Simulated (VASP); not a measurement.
# BeCd2S3 (Cmmm) in VASP: single point with PBE

Aim: the single point of BeCd2S3 with PBE.

Program: VASP 6.6.1. These are calculated values, not measurements. Logs are shortened: lines on timing, memory, paths and dates and some standing lists are left out, and cuts for length are marked.

## (1) The cell of the first run

It takes space group Cmmm (No. 65, orthorhombic). The conventional cell has a = 6.736 Å, b = 9.356 Å, c = 4.305 Å, α = 90.00°, β = 90.00°, γ = 90.00°. Be (site symmetry mmm) has 2 S at 1.86 Å within 2.5 Å. Cd (site symmetry 2/m) has 6 S at 2.77 to 2.88 Å and 2 Cd at 3.37 Å and 4 Be at 3.60 Å within 3.7 Å. Within 2.5 Å of S (site symmetry m2m) lie 1 Be at 1.86 Å. Within 3.8 Å of S (site symmetry mmm) lie 4 Cd at 2.88 Å and 4 S at 3.54 Å.

The cell was generated, and may not be a known phase.

## (2) Single point, PBE

File INCAR:

```
ALGO = Normal ; EDIFF = 1E-6
ENCUT = 600 ; GGA = PE
GGA_COMPAT = False ; ISIF = 2
ISMEAR = 0 ; LASPH = True
LCHARG = False ; LREAL = False
LWAVE = False ; NBANDS = 31
NELM = 120 ; PREC = Accurate
SIGMA = 0.15
```

File KPOINTS:

```
k-points
0
Gamma
  3 3 3
```

File POSCAR:

```
BeCd2S3
1.0
    3.3679541449     -4.6780383610      0.0000000000
    3.3679541449      4.6780383610      0.0000000000
    0.0000000000      0.0000000000      4.3052437078
Be Cd S
1 2 3
Direct
    0.5000000000      0.5000000000      0.0000000000
    0.0000000000      0.5000000000      0.5000000000
    0.5000000000      0.0000000000      0.5000000000
    0.3007075984      0.6992924016      0.0000000000
    0.6992924016      0.3007075984      0.0000000000
    0.0000000000      0.0000000000      0.5000000000
```

Potentials or basis: VASP PAW PBE potentials, release 64 (Be, Cd, S).

Started as:

```bash
> cat potpaw_PBE.64/Be/POTCAR potpaw_PBE.64/Cd/POTCAR potpaw_PBE.64/S/POTCAR > POTCAR
> mpirun -np 1 vasp_std > vasp.out
```

OUTCAR:

```text
EDIFF = 1E-6
   ENCUT = 600
   GGA = PE
   ISIF = 2
   ISMEAR = 0
   LASPH = True
   LREAL = False
   NELM = 120
   PREC = Accurate

 ion  position               nearest neighbor table
   1  0.500  0.500  0.000-   4 1.86   5 1.86
   2  0.000  0.500  0.500-   4 2.77   5 2.77   4 2.77   5 2.77   6 2.88   6 2.88   3 3.37   3 3.37

   3  0.500  0.000  0.500-   4 2.77   5 2.77   4 2.77   5 2.77   6 2.88   6 2.88   2 3.37   2 3.37

   4  0.301  0.699  0.000-   1 1.86   2 2.77   3 2.77   2 2.77   3 2.77
   5  0.699  0.301  0.000-   1 1.86   2 2.77   3 2.77   2 2.77   3 2.77
   6  0.000  0.000  0.500-   2 2.88   3 2.88   2 2.88   3 2.88

  LATTYP: Found a base centered orthorhombic cell.
 ALAT       =     6.7359082898
 B/A-ratio  =     1.3889851701
 C/A-ratio  =     0.6391482073

  Lattice vectors:

 A1 = (   3.3679541449,  -4.6780383610,   0.0000000000)
 A2 = (   3.3679541449,   4.6780383610,   0.0000000000)
 A3 = (   0.0000000000,   0.0000000000,   4.3052437078)

Analysis of symmetry for initial positions (statically):
=====================================================================
 Subroutine PRICEL returns:
 Original cell was already a primitive cell.

 Routine SETGRP: Setting up the symmetry group for a
 base centered orthorhombic supercell.

 Subroutine GETGRP returns: Found  8 space group operations
 (whereof  8 operations were pure point group operations)
 out of a pool of  8 trial point group operations.

The static configuration has the point symmetry D_2h.

Analysis of symmetry for dynamics (positions and initial velocities):
=====================================================================
 Subroutine PRICEL returns:
 Original cell was already a primitive cell.

 Routine SETGRP: Setting up the symmetry group for a
 base centered orthorhombic supercell.

 Subroutine GETGRP returns: Found  8 space group operations
 (whereof  8 operations were pure point group operations)
 out of a pool of  8 trial point group operations.

The dynamic configuration has the point symmetry D_2h.

 Subroutine INISYM returns: Found  8 space group operations
 (whereof  8 operations are pure point group operations),
 and found     1 'primitive' translations

----------------------------------------------------------------------------------------

                                     Primitive cell

  volume of cell :     135.6618

  direct lattice vectors                    reciprocal lattice vectors
     3.367954145 -4.678038361  0.000000000     0.148458078 -0.106882407  0.000000000
     3.367954145  4.678038361  0.000000000     0.148458078  0.106882407  0.000000000
     0.000000000  0.000000000  4.305243708     0.000000000  0.000000000  0.232274888

  length of vectors
     5.764300307  5.764300307  4.305243708     0.182930724  0.182930724  0.232274888

  position of ions in fractional coordinates (direct lattice)
     0.500000000  0.500000000  0.000000000
     1.000000000  0.500000000  0.500000000
     0.500000000  1.000000000  0.500000000
     0.300707598  0.699292402  0.000000000
     0.699292402  0.300707598  0.000000000
     0.000000000  0.000000000  0.500000000

  ion indices of the primitive-cell ions
   primitive index   ion index
                 1           1
                 2           2
                 3           3
                 4           4
                 5           5
                 6           6

----------------------------------------------------------------------------------------

 KPOINTS: k-points

Automatic generation of k-mesh.
 Grid dimensions read from file:
 generate k-points for:    3    3    3

 Generating k-lattice:

  Cartesian coordinates                     Fractional coordinates (reciprocal lattice)
     0.049486026 -0.035627469  0.000000000     0.333333333  0.000000000  0.000000000
     0.049486026  0.035627469  0.000000000     0.000000000  0.333333333  0.000000000
     0.000000000  0.000000000  0.077424963     0.000000000  0.000000000  0.333333333

  Length of vectors
     0.060976908  0.060976908  0.077424963

  Shift w.r.t. Gamma in fractional coordinates (k-lattice)
     0.000000000  0.000000000  0.000000000

 Subroutine IBZKPT returns following result:
 ===========================================

 Found      8 irreducible k-points:

 Following reciprocal coordinates:
            Coordinates               Weight
  0.000000  0.000000  0.000000      1.000000
  0.333333 -0.000000  0.000000      4.000000
  0.333333  0.333333  0.000000      2.000000
 -0.333333  0.333333  0.000000      2.000000
  0.000000  0.000000  0.333333      2.000000
  0.333333 -0.000000  0.333333      8.000000
  0.333333  0.333333  0.333333      4.000000
 -0.333333  0.333333  0.333333      4.000000
   k-points           NKPTS =      8   k-points in BZ     NKDIM =      8   number of bands    NBANDS=     31
   number of dos      NEDOS =    301   number of ions     NIONS =      6
   total plane-waves  NPLWV =  82944
   dimension x,y,z NGX =    48 NGY =   48 NGZ =   36
   dimension x,y,z NGXF=    96 NGYF=   96 NGZF=   72
   ions per type =               1   2   3
   NGX,Y,Z   is equivalent  to a cutoff of  13.84, 13.84, 13.90 a.u.
   NGXF,Y,Z  is equivalent  to a cutoff of  27.69, 27.69, 27.80 a.u.
 SYSTEM =  unknown system
   PREC   = accura    normal or accurate (medium, high low for compatibility)
   ISTART =      0    job   : 0-new  1-cont  2-samecut
   ICHARG =      2    charge: 1-file 2-atom 10-const
   ISPIN  =      1    spin polarized calculation?
   LNONCOLLINEAR =      F non collinear calculations
   LSORBIT =      F    spin-orbit coupling
   LASPH  =      T    aspherical Exc in radial PAW
   ENCUT  =  600.0 eV  44.10 Ry    6.64 a.u.  11.51 11.51  8.60*2*pi/ulx,y,z
   NELM   =    120;   NELMIN=  2; NELMDL= -5     # of ELM steps
   EDIFF  = 0.1E-05   stopping-criterion for ELM
   LREAL  =      F    real-space projection
   EDIFFG = 0.1E-04   stopping-criterion for IOM
   NSW    =      0    number of steps for IOM
   IBRION =     -1    ionic relax: 0-MD 1-quasi-New 2-CG
   NFREE  =      0    steps in history (QN), initial steepest desc. (CG)
   ISIF   =      2    stress and relaxation
   ISYM   =      2    0-nonsym 1-usesym 2-fastsym
   POTIM  = 0.5000    time-step for ionic-motion
   TEBEG  =    0.0;   TEEND  =   0.0 temperature during run
   PSTRESS=    0.0 pullay stress
   NELECT =      44.0000    total number of electrons
   NUPDOWN=      -1.0000    fix difference up-down
   EMIN   =  10.00;   EMAX   =-10.00  energy-range for DOS
   EFERMI =   0.00;   METHOD = LEGACY
   ISMEAR =     0;   SIGMA  =   0.15  broadening in eV -4-tet -1-fermi 0-gaus
   EFERMI_NEDOS =   21; number of points for ismear=-14 and -15
   IALGO  =     38    algorithm
   IMIX   =      4    mixing-type and parameters
     AMIX     =   0.40;   BMIX     =  1.00
     AMIX_MAG =   1.60;   BMIX_MAG =  1.00
  volume/ion in A,a.u.               =      22.61       152.58
  Fermi-wavevector in a.u.,A,eV,Ry     =   1.124794  2.125553 17.213581  1.265163
  Thomas-Fermi vector in A             =   2.261468
   LORBIT       =      0    0 simple, 1 ext, 2 COOP (PROOUT), +10 PAW based schemes
   GGA     = PE    functional components
   LHFCALC =     F    Hartree Fock is set to
   AEXX    =    0.0000 exact exchange contribution
   IVDW    =     0    specifies the selected vdW correction
   LEPSILON=     F    determine dielectric tensor
   LRPA    =     F    only Hartree local field effects (RPA)
 non-spin polarized calculation
 Gauss-broadening in eV      SIGMA  =   0.15
  energy-cutoff  :      600.00
  volume of cell :      135.66
 maximum number of plane-waves:      4555
 NGX is ok and might be reduce to    48
   NGX = 23   NGY = 23   NGZ = 17

 number of electron      43.9999987 magnetization

 Free energy of the ion-electron system (eV)
  ---------------------------------------------------
  ext. energy  EPLUGINS =         0.00000000
  ---------------------------------------------------
  free energy    TOTEN  =       -19.04620311 eV

  energy without entropy =      -19.02708669  energy(sigma->0) =      -19.03664490

 E-fermi :   2.3479     XC(G=0):  -9.1492

 val. band max:        2.2625398826   @ k =   0.0000   0.0000   0.0000
 cond. band min:       2.4545563482   @ k =   0.0000   0.0000   0.3333
 fundamental gap:      0.1920164656
 Fermi energy:         2.3479491541

 k-point     1 :       0.0000    0.0000    0.0000
  band No.  band energies     occupation
      1     -11.1580      2.00000
      2     -10.3682      2.00000
      3      -8.9465      2.00000
      4      -6.5798      2.00000
      5      -6.4133      2.00000
      6      -6.2527      2.00000
[... 23 lines left out ...]
     30       8.7805      0.00000
     31      10.3649      0.00000

 k-point     2 :       0.3333   -0.0000    0.0000
  band No.  band energies     occupation
      1     -10.9746      2.00000
      2     -10.5809      2.00000
      3      -8.8696      2.00000
      4      -6.4694      2.00000
      5      -6.2949      2.00000
      6      -6.2216      2.00000
[... 23 lines left out ...]
     30       8.4503      0.00000
     31       9.1640      0.00000

 k-point     3 :       0.3333    0.3333    0.0000
  band No.  band energies     occupation
      1     -10.8908      2.00000
      2     -10.6480      2.00000
      3      -8.7915      2.00000
      4      -6.4810      2.00000
      5      -6.2967      2.00000
      6      -6.2312      2.00000
[... 23 lines left out ...]
     30       8.1020      0.00000
     31       9.0697      0.00000

 k-point     4 :      -0.3333    0.3333    0.0000
  band No.  band energies     occupation
      1     -11.0704      2.00000
      2     -10.4278      2.00000
      3      -8.7900      2.00000
      4      -6.5930      2.00000
      5      -6.4153      2.00000
      6      -6.2715      2.00000
[... 23 lines left out ...]
     30       8.2245      0.00000
     31       8.2405      0.00000

 k-point     5 :       0.0000    0.0000    0.3333
  band No.  band energies     occupation
      1     -10.8678      2.00000
      2     -10.4865      2.00000
      3      -8.9517      2.00000
      4      -6.4737      2.00000
      5      -6.1927      2.00000
      6      -6.1778      2.00000
[... 23 lines left out ...]
     30       9.3106      0.00000
     31       9.6532      0.00000

 k-point     6 :       0.3333   -0.0000    0.3333
  band No.  band energies     occupation
      1     -10.7701      2.00000
      2     -10.5758      2.00000
      3      -8.8520      2.00000
      4      -6.3436      2.00000
      5      -6.1985      2.00000
      6      -6.1902      2.00000
[... 23 lines left out ...]
     30       8.6233      0.00000
     31       9.2105      0.00000

 k-point     7 :       0.3333    0.3333    0.3333
  band No.  band energies     occupation
      1     -10.7138      2.00000
      2     -10.6216      2.00000
      3      -8.7444      2.00000
      4      -6.3323      2.00000
      5      -6.2378      2.00000
      6      -6.1961      2.00000
[... 23 lines left out ...]
     30       9.1689      0.00000
     31       9.3779      0.00000

 k-point     8 :      -0.3333    0.3333    0.3333
  band No.  band energies     occupation
      1     -10.8099      2.00000
      2     -10.5249      2.00000
      3      -8.7468      2.00000
      4      -6.4668      2.00000
      5      -6.2258      2.00000
      6      -6.1823      2.00000
[... 23 lines left out ...]
     30       8.8309      0.00000
     31       9.2772      0.00000

------------------------ aborting loop because EDIFF is reached ----------------------------------------

  FORCE on cell =-STRESS in cart. coord.  units (eV):
  Direction    XX          YY          ZZ          XY          YZ          ZX
  --------------------------------------------------------------------------------------
  -------------------------------------------------------------------------------------
  Total        0.3221700      0.0337323      0.0349278      0.0000000      0.0000000      0.0000000
  in kB        3.8048543      0.3983809      0.4125003      0.0000000      0.0000000      0.0000000
  external PRESSURE =       1.5385785 kB  Pullay stress =       0.0000000 kB

 VOLUME and BASIS-vectors are now :
 -----------------------------------------------------------------------------
  energy-cutoff  :      600.00
  volume of cell :      135.66
      direct lattice vectors                 reciprocal lattice vectors
     3.367954145 -4.678038361  0.000000000     0.148458078 -0.106882407  0.000000000
     3.367954145  4.678038361  0.000000000     0.148458078  0.106882407  0.000000000
     0.000000000  0.000000000  4.305243708     0.000000000  0.000000000  0.232274888

 POSITION                                       TOTAL-FORCE (eV/Angst)
 -----------------------------------------------------------------------------------
      3.36795      0.00000      0.00000         0.000000      0.000000      0.000000
      1.68398      2.33902      2.15262         0.000000      0.000000      0.000000
      1.68398     -2.33902      2.15262        -0.000000     -0.000000      0.000000
      3.36795      1.86459      0.00000         0.000000     -0.021119      0.000000
      3.36795     -1.86459      0.00000         0.000000      0.021119      0.000000
      0.00000      0.00000      2.15262         0.000000      0.000000      0.000000
 -----------------------------------------------------------------------------------
    total drift:                                0.000000     -0.000000     -0.000000

  FREE ENERGIE OF THE ION-ELECTRON SYSTEM (eV)
  ---------------------------------------------------
  free  energy   TOTEN  =       -19.0462031107 eV

  energy  without entropy=      -19.0270866940  energy(sigma->0) =      -19.03664490
```

Run time: 86 s. Hardware: 1 thread of Intel Xeon 8259CL, shared host; peak memory 0.28 GiB.

What came out:

```
Free energy            : -19.0462 eV
Pressure               : 0.2 GPa
Largest force          : 0.021 eV/Å
Band gap on the k mesh : zero (filled and empty bands touch)
```

Forces on the atoms (eV/Å):
```
Be   0.000  0.000  0.000
Cd   0.000  0.000  0.000
Cd   0.000  0.000  0.000
S    0.000 -0.021  0.000
S    0.000  0.021  0.000
S    0.000  0.000  0.000
```

Stress tensor (GPa, compression positive):
```
0.38 0.00 0.00
0.00 0.04 0.00
0.00 0.00 0.04
```

Caveat: the k points lie up to 0.49 Å⁻¹ apart; semilocal functionals underestimate gaps, and a narrow one can read as zero.

The gap in the log of VASP goes by the Fermi energy; the results here count the filled bands.